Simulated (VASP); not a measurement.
## AgI: single point with PBEsol+U

AgI:

```
I Ag
1.0
     4.59000    0.00000    0.00000
    -2.29500    3.97506    0.00000
     0.00000    0.00000    7.52000
I Ag
2 2
Direct
  0.33333 0.66667 0.50000
  0.66667 0.33333 0.00000
  0.33333 0.66667 0.13000
  0.66667 0.33333 0.63000
```

```
Program             : VASP 6.6.1
Task                : single point
Functional          : PBEsol
Potentials or basis : VASP PAW PBE potentials, release 64 (I, Ag)
Cutoff              : 500 eV
k mesh              : 7 × 7 × 4
Occupations         : fermi-dirac, width 0.05 eV
Spin                : no spin polarisation
Hubbard terms       : Ag d U = 6.0 eV
```

```
Pressure               : -0.5 GPa
Largest force          : 0.079 eV/Å
Band gap on the k mesh : 1.94 eV
```

Forces on the atoms (eV/Å):
```
I    0.000  0.000  0.079
I    0.000  0.000  0.079
Ag   0.000  0.000 -0.079
Ag   0.000  0.000 -0.079
```

Stress tensor (GPa, compression positive):
```
-0.66  0.00  0.00
 0.00 -0.66  0.00
 0.00  0.00 -0.22
```

Levels at points of the mesh, in eV from the valence-band top:
| k point | band 14 | band 15 | band 16 | band 17 | band 18 | band 19 | band 20 | band 21 | band 22 | band 23 |
| --- | --- | --- | --- | --- | --- | --- | --- | --- | --- | --- |
| (0.00, 0.00, 0.00) | -0.66 | -0.66 | -0.03 | 0.00 | 0.00 | 1.94 | 3.26 | 6.37 | 6.37 | 6.50 |
| (0.00, 0.00, 0.50) | -1.87 | -0.34 | -0.34 | -0.34 | -0.34 | 3.27 | 3.27 | 6.15 | 6.15 | 6.62 |

Eigenvalues of the final occupation matrices:
```tsv
site	spin	trace	eigenvalues
site 3 d	1	4.80	0.95 0.95 0.96 0.96 0.96
site 3 d	2	4.80	0.95 0.95 0.96 0.96 0.96
site 4 d	1	4.80	0.95 0.95 0.96 0.96 0.96
site 4 d	2	4.80	0.95 0.95 0.96 0.96 0.96
```

Wall time 37 s on 1 thread of Intel(R) Xeon(R) 6975P-C (Granite Rapids), on a shared host, peak memory 0.28 GiB.

Caveat: the PAW data sets were made with another functional, which shifts forces and pressure a little; spin-orbit coupling is left out, which moves the levels of the heavy elements.
